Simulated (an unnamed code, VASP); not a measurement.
## One calculation of Ba, two programs

```xyz
1
Lattice="-2.5750 2.5750 2.5750 2.5750 -2.5750 2.5750 2.5750 2.5750 -2.5750" Properties=species:S:1:pos:R:3 pbc="T T T"
Ba    0.0000    0.0000    0.0000
```

Change from the starting cell: strain +0.030 along x and y, +0.030 along z, atoms carried along.

Alike in both runs: task single point; functional PBE; k mesh 14 × 14 × 14; occupations gaussian, width 0.15 eV; no spin polarisation.

|  | VASP | unnamed code |
| --- | --- | --- |
| version | VASP 6.6.1 | unnamed code |
| potentials or method | VASP PAW PBE potentials, release 64 (Ba_sv) | scalar-relativistic, plane waves, PAW |
| plane-wave cutoff (eV) | 520 | 420 |
| valence electrons in the cell | 10 | 10 |

```csv
,VASP,unnamed code,unnamed code less VASP
gap on the k mesh at the Fermi level (eV),none,none,-
pressure (GPa),-0.6,-0.6,-0.03
```

A gap of «none» marks a metal or a gap that the smearing closes. With one functional, cell and mesh, what is left measures potentials, basis and numerics.

Spin-orbit coupling is off throughout.

Cost of the runs:

- unnamed code: 3.1 s of wall time on 1 thread of a virtual AMD Turin (Zen 5), started by `dft run input.yaml --threads 1 --pin off --max-ram 2560MiB --backend cpu --events-out ev --progress --plain --runs-dir out`.

Each run was timed once on a shared host, so it is rough. A run may also have computed things that aren't shown. The unnamed code was a development build.
